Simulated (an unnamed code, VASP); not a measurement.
# One calculation of Li2Se, two programs

```
Se Li
1.0
     0.00000    3.00250    3.00250
     3.00250    0.00000    3.00250
     3.00250    3.00250    0.00000
Se Li
1 2
Direct
  0.00000 0.00000 0.00000
  0.75000 0.75000 0.75000
  0.25000 0.25000 0.25000
```

Alike in both runs: task single point; functional PBE-based screened hybrid with 25 % exact exchange with a share of 0.25 of exact exchange and HFSCREEN = 0.4; k mesh 4 × 4 × 4; occupations fermi-dirac, width 0.05 eV; no spin polarisation.

|  | VASP | unnamed code |
| --- | --- | --- |
| version | VASP 6.6.1 | unnamed code |
| potentials or method | VASP PAW PBE potentials, release 64 (Se, Li_sv) | unnamed-code PAW |
| plane-wave cutoff (eV) | 650 | 420 |
| valence electrons in the cell | 12 | 22 |

|  | VASP | unnamed code | unnamed code less VASP |
| --- | --- | --- | --- |
| gap on the k mesh at the Fermi level (eV) | 3.50 | 3.49 | -0.008 |
| least direct gap on the mesh (eV) | 4.00 | 4.00 | -0.005 |
| pressure (GPa) | -0.6 | -0.4 | +0.21 |

VASP's potentials were made for PBE, not for PBE-based screened hybrid with 25 % exact exchange. The functional is the same, so the differences come from potentials, cutoffs and numerics. VASP's potentials hold 12 valence electrons a cell and the unnamed code's 22, so a difference there can come from the potentials and not from the codes.

The k mesh is coarse, so the values compare programs but aren't converged.

Time and hardware:

- unnamed code: 7 s of wall time on 2 threads of an Arm Neoverse V2, started by `dft run input.yaml --threads 2 --pin off --max-ram 5632MiB --backend cpu --events-out ev --progress --plain --runs-dir out`.

Each time is that of a single run on a host shared with other jobs, which can slow it. A run may also have computed things that aren't shown. The unnamed code was a development build. These times show the scale of the cost.
